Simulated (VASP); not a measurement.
# Pt (Fm-3m) in VASP: notebook, part 2 of 2

VASP 6.6.1. The steps go on from the part before.

### 4 Single point, PBEsol

Contents of INCAR:

```
ALGO     = Normal         # electronic algorithm
EDIFF    = 1E-6           # SCF threshold, eV
ENCUT    = 500            # plane-wave cutoff, eV
GGA      = PS             # functional
GGA_COMPAT= False        
ISIF     = 2              # what is computed and relaxed
ISMEAR   = -1             # smearing method
LASPH    = True           # aspherical terms in the spheres
LCHARG   = True           # write CHGCAR
LELF     = True           # ELF
LREAL    = False          # projectors in reciprocal space
LVHAR    = True         
LWAVE    = False          # write WAVECAR
NBANDS   = 11             # bands
NELM     = 120            # most SCF steps
PREC     = Accurate       # precision mode
SIGMA    = 0.1            # smearing width, eV
```

Contents of KPOINTS:

```
k-points
0
Gamma
  19 19 19
```

Contents of POSCAR:

```
Pt
1.0
    0.0000000000      1.7430882515      1.7430882515
    1.7430882515      0.0000000000      1.7430882515
    1.7430882515      1.7430882515      0.0000000000
Pt
1
Direct
    0.0000000000      0.0000000000      0.0000000000
```

Potentials or basis: VASP PAW PBE potentials, release 64 (Pt).

Launch:

```
$ cat potpaw_PBE.64/Pt/POTCAR > POTCAR
$ mpirun -np 1 vasp_std > vasp.out
```

OUTCAR:

```text
EDIFF = 1E-6
   ENCUT = 500
   GGA = PS
   ISIF = 2
   ISMEAR = -1
   LASPH = True
   LREAL = False
   NELM = 120
   PREC = Accurate

 ion  position               nearest neighbor table
   1  0.000  0.000  0.000-

  LATTYP: Found a face centered cubic cell.
 ALAT       =     3.4861765030

  Lattice vectors:

 A1 = (   0.0000000000,   1.7430882515,   1.7430882515)
 A2 = (   1.7430882515,   0.0000000000,   1.7430882515)
 A3 = (   1.7430882515,   1.7430882515,   0.0000000000)

Analysis of symmetry for initial positions (statically):
=====================================================================
 Subroutine PRICEL returns:
 Original cell was already a primitive cell.

 Routine SETGRP: Setting up the symmetry group for a
 face centered cubic supercell.

 Subroutine GETGRP returns: Found 48 space group operations
 (whereof 48 operations were pure point group operations)
 out of a pool of 48 trial point group operations.

The static configuration has the point symmetry O_h .

Analysis of symmetry for dynamics (positions and initial velocities):
=====================================================================
 Subroutine PRICEL returns:
 Original cell was already a primitive cell.

 Routine SETGRP: Setting up the symmetry group for a
 face centered cubic supercell.

 Subroutine GETGRP returns: Found 48 space group operations
 (whereof 48 operations were pure point group operations)
 out of a pool of 48 trial point group operations.

The dynamic configuration has the point symmetry O_h .

 Subroutine INISYM returns: Found 48 space group operations
 (whereof 48 operations are pure point group operations),
 and found     1 'primitive' translations

----------------------------------------------------------------------------------------

                                     Primitive cell

  volume of cell :      10.5922

  direct lattice vectors                    reciprocal lattice vectors
[... 110 lines left out ...]
   GGA     = PS    functional components
   LHFCALC =     F    Hartree Fock is set to
   AEXX    =    0.0000 exact exchange contribution
   IVDW    =     0    specifies the selected vdW correction
   LEPSILON=     F    determine dielectric tensor
   LRPA    =     F    only Hartree local field effects (RPA)
 non-spin polarized calculation
  energy-cutoff  :      500.00
  volume of cell :       10.59
 maximum number of plane-waves:       283
 NGX is ok and might be reduce to    18

 number of electron      10.0000000 magnetization

 number of electron       9.9999999 magnetization

 Free energy of the ion-electron system (eV)
  ---------------------------------------------------
  ext. energy  EPLUGINS =         0.00000000
  ---------------------------------------------------
  free energy    TOTEN  =        -4.53523135 eV

  energy without entropy =       -4.50296923  energy(sigma->0) =       -4.51910029

 E-fermi :  19.4072     XC(G=0): -15.7897

 val. band max:       19.4026938934   @ k =  -0.4737   0.1579   0.0526
 cond. band min:      19.4292617538   @ k =  -0.4211   0.3158   0.0526
 fundamental gap:      0.0265678604
 Fermi energy:        19.4072248390

 k-point     1 :       0.0000    0.0000    0.0000
  band No.  band energies     occupation
      1       4.4802      2.00000
      2      12.6990      2.00000
      3      12.6990      2.00000
      4      12.6990      2.00000
      5      16.5421      2.00000
      6      16.5421      2.00000
      7      32.0558      0.00000
      8      39.2072      0.00000
      9      39.2072      0.00000
     10      39.2072      0.00000
     11      45.9247      0.00000
[... 309 lines left out ...]
 k-point    24 :      -0.2632    0.0526    0.0000
  band No.  band energies     occupation
      1       7.5133      2.00000
      2      12.3951      2.00000
      3      13.1943      2.00000
      4      13.2969      2.00000
      5      16.5322      2.00000
      6      17.8122      2.00000
      7      32.3970      0.00000
      8      37.2113      0.00000
      9      44.2932      0.00000
     10      44.6930      0.00000
     11      47.0300      0.00000

 [... further k-points ...]

------------------------ aborting loop because EDIFF is reached ----------------------------------------

  FORCE on cell =-STRESS in cart. coord.  units (eV):
  Direction    XX          YY          ZZ          XY          YZ          ZX
  --------------------------------------------------------------------------------------
  -------------------------------------------------------------------------------------
  Total       16.7321099     16.7321099     16.7321099      0.0000000      0.0000000      0.0000000
  in kB     2530.8894016   2530.8894016   2530.8894016      0.0000000      0.0000000      0.0000000
  external PRESSURE =    2530.8894016 kB  Pullay stress =       0.0000000 kB

 VOLUME and BASIS-vectors are now :
 -----------------------------------------------------------------------------
  energy-cutoff  :      500.00
  volume of cell :       10.59
      direct lattice vectors                 reciprocal lattice vectors
     0.000000000  1.743088251  1.743088251    -0.286847209  0.286847209  0.286847209
     1.743088251  0.000000000  1.743088251     0.286847209 -0.286847209  0.286847209
     1.743088251  1.743088251  0.000000000     0.286847209  0.286847209 -0.286847209

 POSITION                                       TOTAL-FORCE (eV/Angst)
 -----------------------------------------------------------------------------------
      0.00000      0.00000      0.00000         0.000000      0.000000      0.000000
 -----------------------------------------------------------------------------------
    total drift:                                0.000000     -0.000000     -0.000000

  FREE ENERGIE OF THE ION-ELECTRON SYSTEM (eV)
  ---------------------------------------------------
  free  energy   TOTEN  =        -4.5352313496 eV

  energy  without entropy=       -4.5029692259  energy(sigma->0) =       -4.51910029
```

stdout:

```text
POSCAR found type information on POSCAR Pt
 POSCAR found :  1 types and       1 ions
 scaLAPACK will be used
 -----------------------------------------------------------------------------
|                                                                             |
|                                                                             |
|     You enforced a specific xc type in the INCAR file but a different       |
|     I HOPE YOU KNOW WHAT YOU ARE DOING!                                     |
|                                                                             |
 -----------------------------------------------------------------------------

 LDA part: xc-table for (Slater+PW92), standard interpolation
 POSCAR, INCAR and KPOINTS ok, starting setup
 FFT: planning ... GRIDC
 FFT: planning ... GRID_SOFT
 FFT: planning ... GRID
 WAVECAR not read
 entering main loop
```

Run time: 15 s. Hardware: 1 thread of Intel Xeon 8481C, shared host; peak memory 0.14 GiB.

What came out:

| Item | Value |
| --- | --- |
| Free energy | -4.5352 eV |
| Pressure | 253.1 GPa |
| Band gap on the k mesh | zero (bands 5 and 6 overlap by 4.10 eV) |

Levels at points of the mesh, in eV from the Fermi level:
```
           k point  band 1  band 2  band 3  band 4  band 5  band 6  band 7  band 8  band 9  band 10
(0.00, 0.00, 0.00)  -14.93   -6.71   -6.71   -6.71   -2.87   -2.87   12.65   19.80   19.80    19.80
```

Caveat: the cell stands under pressure; the PAW data sets were made with another functional, which shifts forces and pressure a little; spin-orbit coupling is left out, which moves the levels of the heavy elements.

The gap in the log of VASP goes by the Fermi energy; the results here count the filled bands.